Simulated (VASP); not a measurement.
# MoS2 in VASP: further runs

Runs on MoS2. Level: LDA. Tasks: single point.

Program: VASP 6.6.1. These are calculated values, not measurements. Logs are shortened: lines on timing, memory, paths and dates and some standing lists are left out, and cuts for length are marked.

## (1) The cell of the first run

The cell holds layers a few Å apart, 3 atoms: a = 3.227 Å, b = 3.227 Å, c = 7.312 Å, α = 90.00°, β = 90.00°, γ = 120.00°.

## (2) Single point, LDA

Contents of INCAR:

```
ALGO = Normal ; EDIFF = 1E-6
ENCUT = 400 ; GGA = CA
GGA_COMPAT = False ; ISIF = 2
ISMEAR = -1 ; LASPH = True
LCHARG = False ; LREAL = False
LWAVE = False ; NBANDS = 20
NELM = 120 ; NELMDL = -8
PREC = Accurate ; SIGMA = 0.15
```

Contents of KPOINTS:

```
k-points
0
Gamma
  6 6 3
```

Contents of POSCAR:

```
MoS2
1.0
    3.2274600000      0.0000000000      0.0000000000
   -1.6137300000      2.7950700000      0.0000000000
    0.0000000000      0.0000000000      7.3124700000
Mo S
1 2
Direct
    0.0000000000      0.0000000000      0.4316236511
    0.3333333333      0.6666666667      0.2204043012
    0.6666666667      0.3333333333      0.6428430010
```

Potentials or basis: VASP PAW LDA potentials, release 64 (Mo_sv, S).

Run with:

```bash
$ cat potpaw_LDA.64/Mo_sv/POTCAR potpaw_LDA.64/S/POTCAR > POTCAR
$ mpirun -np 1 vasp_std > vasp.out
```

OUTCAR:

```text
EDIFF = 1E-6
   ENCUT = 400
   GGA = CA
   ISIF = 2
   ISMEAR = -1
   LASPH = True
   LREAL = False
   NELM = 120
   NELMDL = -8
   PREC = Accurate

 ion  position               nearest neighbor table
   1  0.000  0.000  0.432-   2 2.42   3 2.42   2 2.42   3 2.42   2 2.42   3 2.42
   2  0.333  0.667  0.220-   1 2.42   1 2.42   1 2.42
   3  0.667  0.333  0.643-   1 2.42   1 2.42   1 2.42

  LATTYP: Found a hexagonal cell.
 ALAT       =     3.2274600000
 C/A-ratio  =     2.2657043000

  Lattice vectors:

 A1 = (   3.2274600000,   0.0000000000,   0.0000000000)
 A2 = (  -1.6137300000,   2.7950700000,   0.0000000000)
 A3 = (   0.0000000000,   0.0000000000,   7.3124700000)

Analysis of symmetry for initial positions (statically):
=====================================================================
 Subroutine PRICEL returns:
 Original cell was already a primitive cell.

 Routine SETGRP: Setting up the symmetry group for a
 hexagonal supercell.

 Subroutine GETGRP returns: Found 12 space group operations
 (whereof  6 operations were pure point group operations)
 out of a pool of 24 trial point group operations.

The static configuration has the point symmetry C_3v.
 The point group associated with its full space group is D_3d.

Analysis of symmetry for dynamics (positions and initial velocities):
=====================================================================
 Subroutine PRICEL returns:
 Original cell was already a primitive cell.

 Routine SETGRP: Setting up the symmetry group for a
 hexagonal supercell.

 Subroutine GETGRP returns: Found 12 space group operations
 (whereof  6 operations were pure point group operations)
 out of a pool of 24 trial point group operations.

The dynamic configuration has the point symmetry C_3v.
 The point group associated with its full space group is D_3d.

 Subroutine INISYM returns: Found 12 space group operations
 (whereof  6 operations are pure point group operations),
 and found     1 'primitive' translations

----------------------------------------------------------------------------------------

                                     Primitive cell

  volume of cell :      65.9656

  direct lattice vectors                    reciprocal lattice vectors
     3.227460000  0.000000000  0.000000000     0.309841175  0.178886396  0.000000000
    -1.613730000  2.795070000  0.000000000     0.000000000  0.357772793  0.000000000
     0.000000000  0.000000000  7.312470000     0.000000000  0.000000000  0.136752698

  length of vectors
     3.227460000  3.227466625  7.312470000     0.357773527  0.357772793  0.136752698

  position of ions in fractional coordinates (direct lattice)
     0.000000000  0.000000000  0.431623651
     0.333333333  0.666666667  0.220404301
     0.666666667  0.333333333  0.642843001

  ion indices of the primitive-cell ions
   primitive index   ion index
                 1           1
                 2           2
                 3           3

----------------------------------------------------------------------------------------

 KPOINTS: k-points

Automatic generation of k-mesh.
 Grid dimensions read from file:
 generate k-points for:    6    6    3

 Generating k-lattice:

  Cartesian coordinates                     Fractional coordinates (reciprocal lattice)
     0.051640196  0.029814399  0.000000000     0.166666667  0.000000000  0.000000000
     0.000000000  0.059628799  0.000000000     0.000000000  0.166666667  0.000000000
     0.000000000  0.000000000  0.045584233     0.000000000  0.000000000  0.333333333

  Length of vectors
     0.059628921  0.059628799  0.045584233

  Shift w.r.t. Gamma in fractional coordinates (k-lattice)
     0.000000000  0.000000000  0.000000000

 Subroutine IBZKPT returns following result:
 ===========================================

 Found     17 irreducible k-points:

 Following reciprocal coordinates:
            Coordinates               Weight
  0.000000  0.000000  0.000000      1.000000
  0.166667  0.000000  0.000000      6.000000
  0.333333  0.000000  0.000000      6.000000
  0.500000  0.000000  0.000000      3.000000
  0.166667  0.166667  0.000000      6.000000
  0.333333  0.166667  0.000000     12.000000
[... 9 lines left out ...]
 -0.166667  0.500000  0.333333     12.000000
  0.333333  0.333333  0.333333      4.000000
   k-points           NKPTS =     17   k-points in BZ     NKDIM =     17   number of bands    NBANDS=     20
   number of dos      NEDOS =    301   number of ions     NIONS =      3
   total plane-waves  NPLWV =  27648
   dimension x,y,z NGX =    24 NGY =   24 NGZ =   48
   dimension x,y,z NGXF=    48 NGYF=   48 NGZF=   96
   ions per type =               1   2
   NGX,Y,Z   is equivalent  to a cutoff of  12.36, 12.36, 10.91 a.u.
   NGXF,Y,Z  is equivalent  to a cutoff of  24.72, 24.72, 21.83 a.u.
 SYSTEM =  unknown system
   PREC   = accura    normal or accurate (medium, high low for compatibility)
   ISTART =      0    job   : 0-new  1-cont  2-samecut
   ICHARG =      2    charge: 1-file 2-atom 10-const
   ISPIN  =      1    spin polarized calculation?
   LNONCOLLINEAR =      F non collinear calculations
   LSORBIT =      F    spin-orbit coupling
   LASPH  =      T    aspherical Exc in radial PAW
   ENCUT  =  400.0 eV  29.40 Ry    5.42 a.u.   5.26  5.26 11.92*2*pi/ulx,y,z
   NELM   =    120;   NELMIN=  2; NELMDL= -8     # of ELM steps
   EDIFF  = 0.1E-05   stopping-criterion for ELM
   LREAL  =      F    real-space projection
   EDIFFG = 0.1E-04   stopping-criterion for IOM
   NSW    =      0    number of steps for IOM
   IBRION =     -1    ionic relax: 0-MD 1-quasi-New 2-CG
   NFREE  =      0    steps in history (QN), initial steepest desc. (CG)
   ISIF   =      2    stress and relaxation
   ISYM   =      2    0-nonsym 1-usesym 2-fastsym
   POTIM  = 0.5000    time-step for ionic-motion
   TEBEG  =    0.0;   TEEND  =   0.0 temperature during run
   PSTRESS=    0.0 pullay stress
   NELECT =      26.0000    total number of electrons
   NUPDOWN=      -1.0000    fix difference up-down
   EMIN   =  10.00;   EMAX   =-10.00  energy-range for DOS
   EFERMI =   0.00;   METHOD = LEGACY
   ISMEAR =    -1;   SIGMA  =   0.15  broadening in eV -4-tet -1-fermi 0-gaus
   EFERMI_NEDOS =   21; number of points for ismear=-14 and -15
   IALGO  =     38    algorithm
   IMIX   =      4    mixing-type and parameters
     AMIX     =   0.40;   BMIX     =  1.00
     AMIX_MAG =   1.60;   BMIX_MAG =  1.00
  volume/ion in A,a.u.               =      21.99       148.39
  Fermi-wavevector in a.u.,A,eV,Ry     =   1.200310  2.268257 19.602511  1.440744
  Thomas-Fermi vector in A             =   2.336149
   LORBIT       =      0    0 simple, 1 ext, 2 COOP (PROOUT), +10 PAW based schemes
   GGA     = CA    functional components
   LHFCALC =     F    Hartree Fock is set to
   AEXX    =    0.0000 exact exchange contribution
   IVDW    =     0    specifies the selected vdW correction
   LEPSILON=     F    determine dielectric tensor
   LRPA    =     F    only Hartree local field effects (RPA)
 non-spin polarized calculation
  energy-cutoff  :      400.00
  volume of cell :       65.97
 maximum number of plane-waves:      1209
 NGX is ok and might be reduce to    24

 number of electron      25.9999999 magnetization

 Free energy of the ion-electron system (eV)
  ---------------------------------------------------
  ext. energy  EPLUGINS =         0.00000000
  ---------------------------------------------------
  free energy    TOTEN  =       -23.51313991 eV

  energy without entropy =      -23.42919150  energy(sigma->0) =      -23.47116570

 E-fermi :   4.9778     XC(G=0):  -9.7486

 val. band max:        4.7930973826   @ k =   0.0000   0.0000   0.0000
 cond. band min:       5.1972864842   @ k =   0.1667   0.1667   0.3333
 fundamental gap:      0.4041891016
 Fermi energy:         4.9777785543

 k-point     1 :       0.0000    0.0000    0.0000
  band No.  band energies     occupation
      1     -56.3455      2.00000
      2     -30.5712      2.00000
      3     -30.5402      2.00000
      4     -30.5401      2.00000
      5      -9.5586      2.00000
      6      -8.2972      2.00000
[... 12 lines left out ...]
     19      11.1764      0.00000
     20      13.6481      0.00000

 k-point     2 :       0.1667    0.0000    0.0000
  band No.  band energies     occupation
      1     -56.3375      2.00000
      2     -30.6247      2.00000
      3     -30.5599      2.00000
      4     -30.5547      2.00000
      5      -9.1527      2.00000
      6      -8.1967      2.00000
[... 12 lines left out ...]
     19      12.6227      0.00000
     20      13.7093      0.00000

 k-point     3 :       0.3333    0.0000    0.0000
  band No.  band energies     occupation
      1     -56.3212      2.00000
      2     -30.7900      2.00000
      3     -30.5984      2.00000
      4     -30.5216      2.00000
      5      -8.2949      2.00000
      6      -7.8662      2.00000
[... 12 lines left out ...]
     19      11.8171      0.00000
     20      12.0341      0.00000

 k-point     4 :       0.5000    0.0000    0.0000
  band No.  band energies     occupation
      1     -56.3131      2.00000
      2     -30.8708      2.00000
      3     -30.6175      2.00000
      4     -30.5048      2.00000
      5      -8.0674      2.00000
      6      -7.3270      2.00000
[... 12 lines left out ...]
     19      11.4460      0.00000
     20      12.6485      0.00000

 k-point     5 :       0.1667    0.1667    0.0000
  band No.  band energies     occupation
      1     -56.3253      2.00000
      2     -30.7332      2.00000
      3     -30.6052      2.00000
      4     -30.5300      2.00000
      5      -8.4659      2.00000
      6      -8.0274      2.00000
[... 12 lines left out ...]
     19      13.0748      0.00000
     20      14.1775      0.00000
[... 192 lines left out ...]
      6      -8.0456      2.00000
[... 12 lines left out ...]
     19      12.9264      0.00000
     20      14.0857      0.00000

 k-point    15 :       0.3333    0.1667    0.3333
  band No.  band energies     occupation
      1     -56.3131      2.00000
      2     -30.8286      2.00000
      3     -30.6610      2.00000
      4     -30.5051      2.00000
      5      -7.9156      2.00000
      6      -7.5233      2.00000
[... 12 lines left out ...]
     19      11.9155      0.00000
     20      12.9754      0.00000

 k-point    16 :      -0.1667    0.5000    0.3333
  band No.  band energies     occupation
      1     -56.3131      2.00000
      2     -30.8285      2.00000
      3     -30.6610      2.00000
      4     -30.5051      2.00000
      5      -7.9090      2.00000
      6      -7.5316      2.00000
[... 12 lines left out ...]
     19      11.9443      0.00000
     20      13.6399      0.00000

 k-point    17 :       0.3333    0.3333    0.3333
  band No.  band energies     occupation
      1     -56.3091      2.00000
      2     -30.7705      2.00000
      3     -30.7705      2.00000
      4     -30.4968      2.00000
      5      -7.5326      2.00000
      6      -7.5326      2.00000
[... 12 lines left out ...]
     19      13.0083      0.00000
     20      13.0083      0.00000

------------------------ aborting loop because EDIFF is reached ----------------------------------------

  FORCE on cell =-STRESS in cart. coord.  units (eV):
  Direction    XX          YY          ZZ          XY          YZ          ZX
  --------------------------------------------------------------------------------------
  -------------------------------------------------------------------------------------
  Total       -2.6340265     -2.6340410     -0.9920249      0.0000000     -0.0000000     -0.0000000
  in kB      -63.9754095    -63.9757597    -24.0943647      0.0000000     -0.0000000     -0.0000000
  external PRESSURE =     -50.6818446 kB  Pullay stress =       0.0000000 kB

 VOLUME and BASIS-vectors are now :
 -----------------------------------------------------------------------------
  energy-cutoff  :      400.00
  volume of cell :       65.97
      direct lattice vectors                 reciprocal lattice vectors
     3.227460000  0.000000000  0.000000000     0.309841175  0.178886396  0.000000000
    -1.613730000  2.795070000  0.000000000     0.000000000  0.357772793  0.000000000
     0.000000000  0.000000000  7.312470000     0.000000000  0.000000000  0.136752698

 POSITION                                       TOTAL-FORCE (eV/Angst)
 -----------------------------------------------------------------------------------
      0.00000      0.00000      3.15623        -0.000000      0.000000     -0.000000
     -0.00000      1.86338      1.61170        -0.000000      0.000000      0.172522
      1.61373      0.93169      4.70077         0.000000      0.000000     -0.172522
 -----------------------------------------------------------------------------------
    total drift:                               -0.000000     -0.000000     -0.000007

  FREE ENERGIE OF THE ION-ELECTRON SYSTEM (eV)
  ---------------------------------------------------
  free  energy   TOTEN  =       -23.5131399078 eV

  energy  without entropy=      -23.4291915015  energy(sigma->0) =      -23.47116570
```

Wall time 15 s (1 thread of Intel Xeon 8481C, shared host); peak memory 0.14 GiB.

Results:

```
Free energy            : -23.5131 eV
Largest force          : 0.173 eV/Å
Band gap on the k mesh : zero (bands 13 and 14 overlap by 0.91 eV)
```

Forces on the atoms (eV/Å):
```
Mo   0.000  0.000  0.000
S    0.000  0.000  0.173
S    0.000  0.000 -0.173
```

Caveat: the k points lie up to 0.37 Å⁻¹ apart, too coarse for converged energies and pressures of a metal.

(Part 1 of 2 ends here.)

The gap in the log of VASP goes by the Fermi energy; the results here count the filled bands.